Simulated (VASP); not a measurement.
# Pd (Fm-3m) in VASP: relaxation of cell and atoms with PBEsol

Aim: the relaxation of cell and atoms of Pd with PBEsol.

Program: VASP 6.6.1. These are calculated values, not measurements. Logs are shortened: lines on timing, memory, paths and dates and some standing lists are left out, and cuts for length are marked.

## 1. The cell of the first run

It takes space group Fm-3m (No. 225, cubic). Conventional cell: a = 3.874 Å, b = 3.874 Å, c = 3.874 Å, α = 90.00°, β = 90.00°, γ = 90.00°. Within 3.6 Å of Pd (site symmetry m-3m) lie 12 Pd at 2.74 Å.

## 2. Relaxation of cell and atoms, PBEsol

INCAR reads:

```
ALGO = Fast ; EDIFF = 1E-6
EDIFFG = -0.01 ; ENCUT = 600
GGA = PS ; IBRION = 2
ISIF = 3 ; ISMEAR = 0
LASPH = T ; LCHARG = F
LREAL = F ; LWAVE = F
NELM = 80 ; NSW = 80
PREC = Accurate ; SIGMA = 0.1
```

KPOINTS reads:

```
k-points
0
Gamma
  18 18 18
```

POSCAR reads:

```
Pd
1.0
    0.0000000000      1.9367696310      1.9367696310
    1.9367696310      0.0000000000      1.9367696310
    1.9367696310      1.9367696310      0.0000000000
Pd
1
Direct
    0.0000000000      0.0000000000      0.0000000000
```

Potentials or basis: VASP PAW PBE potentials, release 64 (Pd).

The run is started by

```console
$ cat potpaw_PBE.64/Pd/POTCAR > POTCAR
$ mpirun -np 1 vasp_std > vasp.out
```

OUTCAR:

```text
EDIFF = 1E-6
   EDIFFG = -0.01
   ENCUT = 600
   GGA = PS
   IBRION = 2
   ISIF = 3
   ISMEAR = 0
   LASPH = T
   LREAL = F
   NELM = 80
   NSW = 80
   PREC = Accurate

 ion  position               nearest neighbor table
   1  0.000  0.000  0.000-

  LATTYP: Found a face centered cubic cell.
 ALAT       =     3.8735392620

  Lattice vectors:

 A1 = (   0.0000000000,   1.9367696310,   1.9367696310)
 A2 = (   1.9367696310,   0.0000000000,   1.9367696310)
 A3 = (   1.9367696310,   1.9367696310,   0.0000000000)

Analysis of symmetry for initial positions (statically):
=====================================================================
 Subroutine PRICEL returns:
 Original cell was already a primitive cell.

 Routine SETGRP: Setting up the symmetry group for a
 face centered cubic supercell.

 Subroutine GETGRP returns: Found 48 space group operations
 (whereof 48 operations were pure point group operations)
 out of a pool of 48 trial point group operations.

The static configuration has the point symmetry O_h .

Analysis of symmetry for dynamics (positions and initial velocities):
=====================================================================
 Subroutine PRICEL returns:
 Original cell was already a primitive cell.

 Routine SETGRP: Setting up the symmetry group for a
 face centered cubic supercell.

 Subroutine GETGRP returns: Found 48 space group operations
 (whereof 48 operations were pure point group operations)
 out of a pool of 48 trial point group operations.

The dynamic configuration has the point symmetry O_h .

 Subroutine INISYM returns: Found 48 space group operations
 (whereof 48 operations are pure point group operations),
 and found     1 'primitive' translations

----------------------------------------------------------------------------------------

                                     Primitive cell

  volume of cell :      14.5299

  direct lattice vectors                    reciprocal lattice vectors
     0.000000000  1.936769631  1.936769631    -0.258161834  0.258161834  0.258161834
     1.936769631  0.000000000  1.936769631     0.258161834 -0.258161834  0.258161834
     1.936769631  1.936769631  0.000000000     0.258161834  0.258161834 -0.258161834

  length of vectors
     2.739005879  2.739005879  2.739005879     0.447149413  0.447149413  0.447149413

  position of ions in fractional coordinates (direct lattice)
     0.000000000  0.000000000  0.000000000

  ion indices of the primitive-cell ions
   primitive index   ion index
                 1           1

----------------------------------------------------------------------------------------

 KPOINTS: k-points

Automatic generation of k-mesh.
 Grid dimensions read from file:
 generate k-points for:   18   18   18

 Generating k-lattice:

  Cartesian coordinates                     Fractional coordinates (reciprocal lattice)
    -0.014342324  0.014342324  0.014342324     0.055555556  0.000000000  0.000000000
     0.014342324 -0.014342324  0.014342324     0.000000000  0.055555556  0.000000000
     0.014342324  0.014342324 -0.014342324     0.000000000  0.000000000  0.055555556

  Length of vectors
     0.024841634  0.024841634  0.024841634

  Shift w.r.t. Gamma in fractional coordinates (k-lattice)
     0.000000000  0.000000000  0.000000000

 Subroutine IBZKPT returns following result:
 ===========================================

 Found    195 irreducible k-points:

 Following reciprocal coordinates:
            Coordinates               Weight
  0.000000  0.000000  0.000000      1.000000
  0.055556  0.000000  0.000000      8.000000
  0.111111  0.000000  0.000000      8.000000
  0.166667  0.000000  0.000000      8.000000
  0.222222  0.000000  0.000000      8.000000
  0.277778  0.000000  0.000000      8.000000
[... 16 lines left out ...]
 -0.277778  0.055556  0.000000     24.000000
 -0.222222  0.055556  0.000000     24.000000
 [... further k-points ...]
   k-points           NKPTS =    195   k-points in BZ     NKDIM =    195   number of bands    NBANDS=      9
   number of dos      NEDOS =    301   number of ions     NIONS =      1
   total plane-waves  NPLWV =  13824
   dimension x,y,z NGX =    24 NGY =   24 NGZ =   24
   dimension x,y,z NGXF=    48 NGYF=   48 NGZF=   48
   ions per type =               1
   NGX,Y,Z   is equivalent  to a cutoff of  14.57, 14.57, 14.57 a.u.
   NGXF,Y,Z  is equivalent  to a cutoff of  29.13, 29.13, 29.13 a.u.
 SYSTEM =  unknown system
   PREC   = accura    normal or accurate (medium, high low for compatibility)
   ISTART =      0    job   : 0-new  1-cont  2-samecut
   ICHARG =      2    charge: 1-file 2-atom 10-const
   ISPIN  =      1    spin polarized calculation?
   LNONCOLLINEAR =      F non collinear calculations
   LSORBIT =      F    spin-orbit coupling
   LASPH  =      T    aspherical Exc in radial PAW
   ENCUT  =  600.0 eV  44.10 Ry    6.64 a.u.   5.47  5.47  5.47*2*pi/ulx,y,z
   NELM   =     80;   NELMIN=  2; NELMDL= -5     # of ELM steps
   EDIFF  = 0.1E-05   stopping-criterion for ELM
   LREAL  =      F    real-space projection
   EDIFFG = -.1E-01   stopping-criterion for IOM
   NSW    =     80    number of steps for IOM
   IBRION =      2    ionic relax: 0-MD 1-quasi-New 2-CG
   NFREE  =      1    steps in history (QN), initial steepest desc. (CG)
   ISIF   =      3    stress and relaxation
   ISYM   =      2    0-nonsym 1-usesym 2-fastsym
   POTIM  = 0.5000    time-step for ionic-motion
   TEBEG  =    0.0;   TEEND  =   0.0 temperature during run
   PSTRESS=    0.0 pullay stress
   NELECT =      10.0000    total number of electrons
   NUPDOWN=      -1.0000    fix difference up-down
   EMIN   =  10.00;   EMAX   =-10.00  energy-range for DOS
   EFERMI =   0.00;   METHOD = LEGACY
   ISMEAR =     0;   SIGMA  =   0.10  broadening in eV -4-tet -1-fermi 0-gaus
   EFERMI_NEDOS =   21; number of points for ismear=-14 and -15
   IALGO  =     68    algorithm
   IMIX   =      4    mixing-type and parameters
     AMIX     =   0.40;   BMIX     =  1.00
     AMIX_MAG =   1.60;   BMIX_MAG =  1.00
  volume/ion in A,a.u.               =      14.53        98.05
  Fermi-wavevector in a.u.,A,eV,Ry     =   1.445396  2.731402 28.424880  2.089170
  Thomas-Fermi vector in A             =   2.563583
   LORBIT       =      0    0 simple, 1 ext, 2 COOP (PROOUT), +10 PAW based schemes
   GGA     = PS    functional components
   LHFCALC =     F    Hartree Fock is set to
   AEXX    =    0.0000 exact exchange contribution
   IVDW    =     0    specifies the selected vdW correction
   LEPSILON=     F    determine dielectric tensor
   LRPA    =     F    only Hartree local field effects (RPA)
 conjugate gradient relaxation of ions
 non-spin polarized calculation
 RMM-DIIS sequential band-by-band and
 Gauss-broadening in eV      SIGMA  =   0.10
  energy-cutoff  :      600.00
  volume of cell :       14.53
 maximum number of plane-waves:       531
 NGX is ok and might be reduce to    24
   NGX = 11   NGY = 11   NGZ = 11

--------------------------------------- Ionic step        1  -------------------------------------------

 number of electron      10.0000000 magnetization

 Free energy of the ion-electron system (eV)
  ---------------------------------------------------
  ext. energy  EPLUGINS =         0.00000000
  ---------------------------------------------------
  free energy    TOTEN  =        -5.96989326 eV

  energy without entropy =       -5.95841041  energy(sigma->0) =       -5.96415184

------------------------ aborting loop because EDIFF is reached ----------------------------------------

  FORCE on cell =-STRESS in cart. coord.  units (eV):
  Direction    XX          YY          ZZ          XY          YZ          ZX
  --------------------------------------------------------------------------------------
  -------------------------------------------------------------------------------------
  Total       -0.0152398     -0.0152398     -0.0152398      0.0000000      0.0000000      0.0000000
  in kB       -1.6804494     -1.6804494     -1.6804494      0.0000000      0.0000000      0.0000000
  external PRESSURE =      -1.6804494 kB  Pullay stress =       0.0000000 kB

 VOLUME and BASIS-vectors are now :
 -----------------------------------------------------------------------------
  energy-cutoff  :      600.00
  volume of cell :       14.53
      direct lattice vectors                 reciprocal lattice vectors
     0.000000000  1.936769631  1.936769631    -0.258161834  0.258161834  0.258161834
     1.936769631  0.000000000  1.936769631     0.258161834 -0.258161834  0.258161834
     1.936769631  1.936769631  0.000000000     0.258161834  0.258161834 -0.258161834
[... 36 lines left out ...]
 POSITION                                       TOTAL-FORCE (eV/Angst)
 -----------------------------------------------------------------------------------
      0.00000      1.93535      1.93535         0.000000     -0.000000     -0.000000
 -----------------------------------------------------------------------------------
    total drift:                               -0.000000     -0.000000      0.000000

  FREE ENERGIE OF THE ION-ELECTRON SYSTEM (eV)
  ---------------------------------------------------
  free  energy   TOTEN  =        -5.9698784859 eV

  energy  without entropy=       -5.9584321354  energy(sigma->0) =       -5.96415531

--------------------------------------- Ionic step        3  -------------------------------------------

 number of electron      10.0000000 magnetization

 Free energy of the ion-electron system (eV)
  ---------------------------------------------------
  ext. energy  EPLUGINS =         0.00000000
  ---------------------------------------------------
  free energy    TOTEN  =        -5.96989838 eV

  energy without entropy =       -5.95842866  energy(sigma->0) =       -5.96416352

 E-fermi :   9.8934     XC(G=0): -13.4786

 val. band max:        9.8922324384   @ k =  -0.4444   0.3889   0.1111
 cond. band min:       9.8941512785   @ k =   0.5000   0.1111   0.0000
 fundamental gap:      0.0019188401
 Fermi energy:         9.8933958416

 k-point     1 :       0.0000    0.0000    0.0000
  band No.  band energies     occupation
      1       2.5264      2.00000
      2       6.9622      2.00000
      3       6.9622      2.00000
      4       6.9622      2.00000
      5       8.6381      2.00000
      6       8.6381      2.00000
      7      27.0235      0.00000
      8      31.8848      0.00000
      9      31.8848      0.00000

 k-point     2 :       0.0556    0.0000    0.0000
  band No.  band energies     occupation
      1       2.6405      2.00000
      2       6.9202      2.00000
      3       7.0026      2.00000
      4       7.0026      2.00000
      5       8.6182      2.00000
      6       8.6182      2.00000
      7      27.1502      0.00000
      8      31.1228      0.00000
      9      32.0197      0.00000
[... 253 lines left out ...]
 k-point    24 :      -0.2222    0.0556    0.0000
  band No.  band energies     occupation
      1       4.2675      2.00000
      2       6.7193      2.00000
      3       7.2971      2.00000
      4       7.3340      2.00000
      5       8.5085      2.00000
      6       9.0503      2.00000
      7      24.8842      0.00000
      8      28.1289      0.00000
      9      32.2095      0.00000

 [... further k-points ...]

------------------------ aborting loop because EDIFF is reached ----------------------------------------

  FORCE on cell =-STRESS in cart. coord.  units (eV):
  Direction    XX          YY          ZZ          XY          YZ          ZX
  --------------------------------------------------------------------------------------
  -------------------------------------------------------------------------------------
  Total        0.0021487      0.0021487      0.0021487     -0.0000000      0.0000000     -0.0000000
  in kB        0.2371249      0.2371249      0.2371249     -0.0000000      0.0000000     -0.0000000
  external PRESSURE =       0.2371249 kB  Pullay stress =       0.0000000 kB

 VOLUME and BASIS-vectors are now :
 -----------------------------------------------------------------------------
  energy-cutoff  :      600.00
  volume of cell :       14.52
      direct lattice vectors                 reciprocal lattice vectors
     0.000000000  1.936256249  1.936256249    -0.258230283  0.258230283  0.258230283
     1.936256249  0.000000000  1.936256249     0.258230283 -0.258230283  0.258230283
     1.936256249  1.936256249  0.000000000     0.258230283  0.258230283 -0.258230283

 POSITION                                       TOTAL-FORCE (eV/Angst)
 -----------------------------------------------------------------------------------
      0.00000      0.00000      0.00000         0.000000      0.000000     -0.000000
 -----------------------------------------------------------------------------------
    total drift:                               -0.000000     -0.000000      0.000000

  FREE ENERGIE OF THE ION-ELECTRON SYSTEM (eV)
  ---------------------------------------------------
  free  energy   TOTEN  =        -5.9698983787 eV

  energy  without entropy=       -5.9584286562  energy(sigma->0) =       -5.96416352

 reached required accuracy - stopping structural energy minimisation
```

It took 17 s on 1 thread of Intel Xeon 6975P-C (Granite Rapids), shared host; peak memory 0.17 GiB.

What came out:

- Free energy: -5.9699 eV
- Relaxed volume: 14.52 Å³/atom
- Relaxed cell: a = 2.738 Å, b = 2.738 Å, c = 2.738 Å, α = 60.00°, β = 60.00°, γ = 60.00°
- Space group after relaxing (to 0.1 Å): Fm-3m (No. 225)
- Energy gained by relaxing: 0.0 meV/atom
- Ionic steps: 3
- Pressure after relaxing: 0.0 GPa
- Band gap on the k mesh: zero (bands 5 and 6 overlap by 1.63 eV)

Final structure:
```
Pd
1.0
     0.00000    1.93626    1.93626
     1.93626    0.00000    1.93626
     1.93626    1.93626    0.00000
Pd
1
Direct
  0.00000 0.00000 0.00000
```

Levels at points of the mesh, in eV from the Fermi level:
```csv
k point,band 3,band 4,band 5,band 6,band 7,band 8
"(0.00, 0.00, 0.00)",-2.93,-2.93,-1.26,-1.26,17.13,21.99
"(0.50, 0.00, 0.00)",-2.98,-0.02,-0.02,0.88,7.39,16.49
"(0.50, 0.50, 0.00)",-0.04,0.30,0.30,3.25,10.88,13.20
```

Caveat: the PAW data sets were made with another functional, which shifts forces and pressure a little.
